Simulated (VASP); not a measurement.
# K (C2/c) in VASP: single point with PBE

Aim: the single point of K with PBE.

Everything below comes from runs of VASP 6.6.1. Logs are shortened: lines on timing, memory, paths and dates and some standing lists are left out, and cuts for length are marked.

## 1. The cell of the first run

The structure is monoclinic, space group C2/c (No. 15). Conventional cell: a = 5.051 Å, b = 7.898 Å, c = 8.479 Å, α = 90.00°, β = 97.41°, γ = 90.00°.

## 2. Single point, PBE (strained and its atoms moved)

File INCAR:

```
  PREC = Accurate
  ENCUT = 520
  EDIFF = 1E-7
  ISMEAR = 0
  SIGMA = 0.1
  LREAL = F
  LASPH = T
  NELM = 80
  ALGO = Fast
  ISIF = 2
  LWAVE = F
  LCHARG = T
  GGA = PE
  LELF = T
  LVHAR = T
  NBANDS = 16
```

File KPOINTS:

```
regular mesh
0
Gamma
  10 10 6
```

File POSCAR:

```
K
1.0
    4.6800541932      0.2077357144      0.1649693981
   -2.1601226907      4.1569217737      0.1649766571
    0.2712302065      0.4697982792      8.4616151064
K
2
Direct
    0.3636410925      0.6363589075      0.2500000000
    0.6363589075      0.3636410925      0.7500000000
```

Potentials or basis: VASP PAW PBE potentials, release 64 (K_sv).

Started as:

```console
cat potpaw_PBE.64/K_sv/POTCAR > POTCAR
mpirun -np 1 vasp_std > vasp.out
```

OUTCAR:

```text
PREC = Accurate
   ENCUT = 520
   EDIFF = 1E-7
   ISMEAR = 0
   LREAL = F
   LASPH = T
   NELM = 80
   ISIF = 2
   GGA = PE

 ion  position               nearest neighbor table
   1  0.364  0.636  0.250-
   2  0.636  0.364  0.750-

  LATTYP: Found a base centered monoclinic cell.
 ALAT       =     5.0506587853
 B/A-ratio  =     1.5638276734
 C/A-ratio  =     1.6787881601
 COS(beta)  =    -0.1290352726

  Lattice vectors:

 A1 = (  -4.6800541932,  -0.2077357144,  -0.1649693981)
 A2 = (   2.1601226907,  -4.1569217737,  -0.1649766571)
 A3 = (   0.2712302065,   0.4697982792,   8.4616151064)

Analysis of symmetry for initial positions (statically):
=====================================================================
 Subroutine PRICEL returns:
 Original cell was already a primitive cell.

 Routine SETGRP: Setting up the symmetry group for a
 base centered monoclinic supercell.

 Subroutine GETGRP returns: Found  4 space group operations
 (whereof  2 operations were pure point group operations)
 out of a pool of  4 trial point group operations.

The static configuration has the point symmetry S_2 .
 The point group associated with its full space group is C_2h.

Analysis of symmetry for dynamics (positions and initial velocities):
=====================================================================
 Subroutine PRICEL returns:
 Original cell was already a primitive cell.

 Routine SETGRP: Setting up the symmetry group for a
 base centered monoclinic supercell.

 Subroutine GETGRP returns: Found  4 space group operations
 (whereof  2 operations were pure point group operations)
 out of a pool of  4 trial point group operations.

The dynamic configuration has the point symmetry S_2 .
 The point group associated with its full space group is C_2h.

 Subroutine INISYM returns: Found  4 space group operations
 (whereof  2 operations are pure point group operations),
 and found     1 'primitive' translations

----------------------------------------------------------------------------------------

                                     Primitive cell

  volume of cell :     167.7077

  direct lattice vectors                    reciprocal lattice vectors
     4.680054193  0.207735714  0.164969398     0.209273473  0.109254834 -0.012774041
    -2.160122691  4.156921774  0.164976657    -0.010019085  0.235863231 -0.012774235
     0.271230207  0.469798279  8.461615106    -0.003884696 -0.006728695  0.118678853

  length of vectors
     4.687566136  4.687573569  8.478986169     0.236421618  0.236421291  0.118932907

  position of ions in fractional coordinates (direct lattice)
     0.363641093  0.636358907  0.250000000
     0.636358907  0.363641093  0.750000000

  ion indices of the primitive-cell ions
   primitive index   ion index
                 1           1
                 2           2

----------------------------------------------------------------------------------------

 KPOINTS: regular mesh

Automatic generation of k-mesh.
 Grid dimensions read from file:
 generate k-points for:   10   10    6

 Generating k-lattice:

  Cartesian coordinates                     Fractional coordinates (reciprocal lattice)
     0.020927347  0.010925483 -0.001277404     0.100000000  0.000000000  0.000000000
    -0.001001908  0.023586323 -0.001277424     0.000000000  0.100000000  0.000000000
    -0.000647449 -0.001121449  0.019779809     0.000000000  0.000000000  0.166666667

  Length of vectors
     0.023642162  0.023642129  0.019822151

  Shift w.r.t. Gamma in fractional coordinates (k-lattice)
     0.000000000  0.000000000  0.000000000

 Subroutine IBZKPT returns following result:
 ===========================================

 Found    172 irreducible k-points:

 Following reciprocal coordinates:
            Coordinates               Weight
  0.000000  0.000000  0.000000      1.000000
  0.100000  0.000000 -0.000000      4.000000
  0.200000  0.000000 -0.000000      4.000000
  0.300000  0.000000  0.000000      4.000000
  0.400000  0.000000  0.000000      4.000000
  0.500000 -0.000000 -0.000000      2.000000
[... 16 lines left out ...]
  0.300000  0.300000 -0.000000      2.000000
  0.400000  0.300000 -0.000000      4.000000
 [... further k-points ...]
   k-points           NKPTS =    172   k-points in BZ     NKDIM =    172   number of bands    NBANDS=     16
   number of dos      NEDOS =    301   number of ions     NIONS =      2
   total plane-waves  NPLWV =  82944
   dimension x,y,z NGX =    36 NGY =   36 NGZ =   64
   dimension x,y,z NGXF=    72 NGYF=   72 NGZF=  128
   ions per type =               2
   NGX,Y,Z   is equivalent  to a cutoff of  12.77, 12.77, 12.55 a.u.
   NGXF,Y,Z  is equivalent  to a cutoff of  25.54, 25.53, 25.10 a.u.
 SYSTEM =  unknown system
   PREC   = accura    normal or accurate (medium, high low for compatibility)
   ISTART =      0    job   : 0-new  1-cont  2-samecut
   ICHARG =      2    charge: 1-file 2-atom 10-const
   ISPIN  =      1    spin polarized calculation?
   LNONCOLLINEAR =      F non collinear calculations
   LSORBIT =      F    spin-orbit coupling
   LASPH  =      T    aspherical Exc in radial PAW
   ENCUT  =  520.0 eV  38.22 Ry    6.18 a.u.   8.72  8.72 15.77*2*pi/ulx,y,z
   NELM   =     80;   NELMIN=  2; NELMDL= -5     # of ELM steps
   EDIFF  = 0.1E-06   stopping-criterion for ELM
   LREAL  =      F    real-space projection
   EDIFFG = 0.1E-05   stopping-criterion for IOM
   NSW    =      0    number of steps for IOM
   IBRION =     -1    ionic relax: 0-MD 1-quasi-New 2-CG
   NFREE  =      0    steps in history (QN), initial steepest desc. (CG)
   ISIF   =      2    stress and relaxation
   ISYM   =      2    0-nonsym 1-usesym 2-fastsym
   POTIM  = 0.5000    time-step for ionic-motion
   TEBEG  =    0.0;   TEEND  =   0.0 temperature during run
   PSTRESS=    0.0 pullay stress
   NELECT =      18.0000    total number of electrons
   NUPDOWN=      -1.0000    fix difference up-down
   EMIN   =  10.00;   EMAX   =-10.00  energy-range for DOS
   EFERMI =   0.00;   METHOD = LEGACY
   ISMEAR =     0;   SIGMA  =   0.10  broadening in eV -4-tet -1-fermi 0-gaus
   EFERMI_NEDOS =   21; number of points for ismear=-14 and -15
   IALGO  =     68    algorithm
   IMIX   =      4    mixing-type and parameters
     AMIX     =   0.40;   BMIX     =  1.00
     AMIX_MAG =   1.60;   BMIX_MAG =  1.00
  volume/ion in A,a.u.               =      83.85       565.87
  Fermi-wavevector in a.u.,A,eV,Ry     =   0.778003  1.470213  8.235456  0.605289
  Thomas-Fermi vector in A             =   1.880808
   LORBIT       =      0    0 simple, 1 ext, 2 COOP (PROOUT), +10 PAW based schemes
   GGA     = PE    functional components
   LHFCALC =     F    Hartree Fock is set to
   AEXX    =    0.0000 exact exchange contribution
   IVDW    =     0    specifies the selected vdW correction
   LEPSILON=     F    determine dielectric tensor
   LRPA    =     F    only Hartree local field effects (RPA)
 non-spin polarized calculation
 RMM-DIIS sequential band-by-band and
 Gauss-broadening in eV      SIGMA  =   0.10
  energy-cutoff  :      520.00
  volume of cell :      167.71
 maximum number of plane-waves:      4539
   NGX = 17   NGY = 17   NGZ = 31

 number of electron      17.9999997 magnetization

 Free energy of the ion-electron system (eV)
  ---------------------------------------------------
  ext. energy  EPLUGINS =         0.00000000
  ---------------------------------------------------
  free energy    TOTEN  =        -2.04674385 eV

  energy without entropy =       -2.03843069  energy(sigma->0) =       -2.04258727

 E-fermi :  -0.3873     XC(G=0):  -5.3430

 val. band max:       -0.3879671111   @ k =   0.3000   0.0000   0.3333
 cond. band min:      -0.3712405053   @ k =  -0.4000   0.1000   0.3333
 fundamental gap:      0.0167266058
 Fermi energy:        -0.3873340298

 k-point     1 :       0.0000    0.0000    0.0000
  band No.  band energies     occupation
      1     -32.6190      2.00000
      2     -32.6174      2.00000
      3     -16.1136      2.00000
      4     -16.0797      2.00000
      5     -16.0750      2.00000
      6     -16.0748      2.00000
[... 8 lines left out ...]
     15       4.0467      0.00000
     16       4.4366      0.00000

 k-point     2 :       0.1000    0.0000   -0.0000
  band No.  band energies     occupation
      1     -32.6188      2.00000
      2     -32.6172      2.00000
      3     -16.1125      2.00000
      4     -16.0825      2.00000
      5     -16.0786      2.00000
      6     -16.0766      2.00000
[... 8 lines left out ...]
     15       4.0248      0.00000
     16       4.2462      0.00000

 k-point     3 :       0.2000    0.0000   -0.0000
  band No.  band energies     occupation
      1     -32.6183      2.00000
      2     -32.6169      2.00000
      3     -16.1096      2.00000
      4     -16.0918      2.00000
      5     -16.0887      2.00000
      6     -16.0790      2.00000
[... 8 lines left out ...]
     15       3.7237      0.00000
     16       4.1476      0.00000

 k-point     4 :       0.3000    0.0000    0.0000
  band No.  band energies     occupation
      1     -32.6177      2.00000
      2     -32.6164      2.00000
      3     -16.1065      2.00000
      4     -16.1040      2.00000
      5     -16.1004      2.00000
      6     -16.0812      2.00000
[... 8 lines left out ...]
     15       3.6888      0.00000
     16       4.1297      0.00000

 k-point     5 :       0.4000    0.0000    0.0000
  band No.  band energies     occupation
      1     -32.6172      2.00000
      2     -32.6161      2.00000
      3     -16.1145      2.00000
      4     -16.1115      2.00000
      5     -16.1014      2.00000
      6     -16.0828      2.00000
[... 8 lines left out ...]
     15       3.6773      0.00000
     16       4.0485      0.00000

 k-point     6 :       0.5000   -0.0000   -0.0000
  band No.  band energies     occupation
      1     -32.6170      2.00000
      2     -32.6160      2.00000
      3     -16.1184      2.00000
      4     -16.1151      2.00000
      5     -16.1001      2.00000
      6     -16.0834      2.00000
[... 8 lines left out ...]
     15       3.6574      0.00000
     16       4.0185      0.00000

 k-point     7 :       0.1000    0.1000    0.0000
  band No.  band energies     occupation
      1     -32.6186      2.00000
      2     -32.6170      2.00000
      3     -16.1109      2.00000
      4     -16.0843      2.00000
      5     -16.0819      2.00000
      6     -16.0812      2.00000
[... 8 lines left out ...]
     15       3.9623      0.00000
     16       4.0464      0.00000

 k-point     8 :       0.2000    0.1000    0.0000
  band No.  band energies     occupation
      1     -32.6180      2.00000
      2     -32.6167      2.00000
      3     -16.1077      2.00000
      4     -16.0940      2.00000
      5     -16.0905      2.00000
      6     -16.0850      2.00000
[... 8 lines left out ...]
     15       3.6240      0.00000
     16       3.8634      0.00000

 k-point     9 :       0.3000    0.1000    0.0000
  band No.  band energies     occupation
      1     -32.6175      2.00000
      2     -32.6163      2.00000
      3     -16.1064      2.00000
      4     -16.1049      2.00000
      5     -16.1010      2.00000
      6     -16.0865      2.00000
[... 8 lines left out ...]
     15       3.5257      0.00000
     16       3.8507      0.00000
[... 172 lines left out ...]
 k-point    19 :       0.5000    0.2000    0.0000
  band No.  band energies     occupation
      1     -32.6166      2.00000
      2     -32.6158      2.00000
      3     -16.1162      2.00000
      4     -16.1148      2.00000
      5     -16.0980      2.00000
      6     -16.0903      2.00000
[... 8 lines left out ...]
     15       2.9667      0.00000
     16       3.2293      0.00000

 k-point    20 :      -0.4000    0.2000    0.0000
  band No.  band energies     occupation
      1     -32.6170      2.00000
      2     -32.6160      2.00000
      3     -16.1118      2.00000
      4     -16.1112      2.00000
      5     -16.1005      2.00000
      6     -16.0869      2.00000
[... 8 lines left out ...]
     15       3.2112      0.00000
     16       3.5871      0.00000

 k-point    21 :      -0.3000    0.2000    0.0000
  band No.  band energies     occupation
      1     -32.6175      2.00000
      2     -32.6163      2.00000
      3     -16.1051      2.00000
      4     -16.1039      2.00000
      5     -16.1010      2.00000
      6     -16.0841      2.00000
[... 8 lines left out ...]
     15       3.5456      0.00000
     16       3.8404      0.00000

 k-point    22 :      -0.2000    0.2000    0.0000
  band No.  band energies     occupation
      1     -32.6180      2.00000
      2     -32.6166      2.00000
      3     -16.1078      2.00000
      4     -16.0959      2.00000
      5     -16.0917      2.00000
      6     -16.0820      2.00000
[... 8 lines left out ...]
     15       3.7480      0.00000
     16       3.8743      0.00000

 k-point    23 :       0.3000    0.3000   -0.0000
  band No.  band energies     occupation
      1     -32.6166      2.00000
      2     -32.6157      2.00000
      3     -16.1096      2.00000
      4     -16.1062      2.00000
      5     -16.1007      2.00000
      6     -16.0989      2.00000
[... 8 lines left out ...]
     15       2.4957      0.00000
     16       3.3733      0.00000

 k-point    24 :       0.4000    0.3000   -0.0000
  band No.  band energies     occupation
      1     -32.6163      2.00000
      2     -32.6156      2.00000
      3     -16.1163      2.00000
      4     -16.1136      2.00000
      5     -16.0983      2.00000
      6     -16.0965      2.00000
[... 8 lines left out ...]
     15       2.5306      0.00000
     16       3.0217      0.00000

 [... further k-points ...]

------------------------ aborting loop because EDIFF is reached ----------------------------------------

  FORCE on cell =-STRESS in cart. coord.  units (eV):
  Direction    XX          YY          ZZ          XY          YZ          ZX
  --------------------------------------------------------------------------------------
  -------------------------------------------------------------------------------------
  Total       -0.1719155     -0.3541723     -0.5036281     -0.1578382     -0.0323557     -0.0186800
  in kB       -1.6423760     -3.3835471     -4.8113574     -1.5078901     -0.3091068     -0.1784576
  external PRESSURE =      -3.2790935 kB  Pullay stress =       0.0000000 kB

 VOLUME and BASIS-vectors are now :
 -----------------------------------------------------------------------------
  energy-cutoff  :      520.00
  volume of cell :      167.71
      direct lattice vectors                 reciprocal lattice vectors
     4.680054193  0.207735714  0.164969398     0.209273473  0.109254834 -0.012774041
    -2.160122691  4.156921774  0.164976657    -0.010019085  0.235863231 -0.012774235
     0.271230207  0.469798279  8.461615106    -0.003884696 -0.006728695  0.118678853

 POSITION                                       TOTAL-FORCE (eV/Angst)
 -----------------------------------------------------------------------------------
      0.39505      2.83829      2.28038        -0.023373      0.013494      0.000000
      2.39611      1.99617      6.51118         0.023373     -0.013494     -0.000000
 -----------------------------------------------------------------------------------
    total drift:                               -0.000000      0.000000     -0.000000

  FREE ENERGIE OF THE ION-ELECTRON SYSTEM (eV)
  ---------------------------------------------------
  free  energy   TOTEN  =        -2.0467438527 eV

  energy  without entropy=       -2.0384306920  energy(sigma->0) =       -2.04258727
```

Wall time 5.2 min (1 thread of Intel Xeon Platinum 8488C (Sapphire Rapids), shared host); peak memory 0.52 GiB.

What came out:

```yaml
Free_energy: -2.0467 eV
Pressure: -0.3 GPa
Largest_force: 0.027 eV/Å
Band_gap_on_the_k_mesh: zero (bands 9 and 10 overlap by 2.43 eV)
```

Forces on the atoms (eV/Å):
```
K   -0.023  0.013  0.000
K    0.023 -0.013  0.000
```

Caveat: the cell differs from its parent crystal (strained and its atoms moved).
